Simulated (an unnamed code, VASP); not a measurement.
# AgI: VASP beside the unnamed code

```
CELL_PARAMETERS angstrom
0.00000 3.21478 3.21478
3.21478 0.00000 3.21478
3.21478 3.21478 0.00000
ATOMIC_POSITIONS crystal
I 0.75000 0.75000 0.75000
Ag 0.00000 0.00000 0.00000
```

Change from the starting cell: volume scaled by 0.98.

Alike in both runs: task single point; functional PBE; k mesh 7 × 7 × 7; occupations fermi-dirac, width 0.05 eV; no spin polarisation.

```csv
,VASP,unnamed code
version,VASP 6.6.1,unnamed code
potentials or method,"VASP PAW PBE potentials, release 64 (I, Ag), cutoff 500 eV","all-electron LAPW, scalar-relativistic"
```

```tsv
	VASP	unnamed code	unnamed code less VASP
gap on the k mesh at the Fermi level (eV)	1.34	1.34	-0.003
least direct gap on the mesh (eV)	1.34	1.34	-0.003
pressure (GPa)	3.0	3.0	+0.07
```

The unnamed code ran all-electron here, and VASP with PAW potentials.

Spin-orbit coupling is off throughout.

Run times:

|  | VASP | unnamed code |
| --- | --- | --- |
| wall time | not given | 9.1 s |
| run on | 1 core | 1 thread |
| processor | Intel Xeon 8259CL | Intel Xeon 6975P-C (Granite Rapids) |
| launch command | `mpirun -np 1 vasp_std > vasp.out` | `dft run input.yaml --threads 1 --pin off --max-ram 3072MiB --backend cpu --events-out ev --progress --plain --runs-dir out` |

Each time is that of a single run on a host shared with other jobs, which can slow it. A run may also have computed things that aren't shown. The unnamed code was a development build. These times show the scale of the cost.
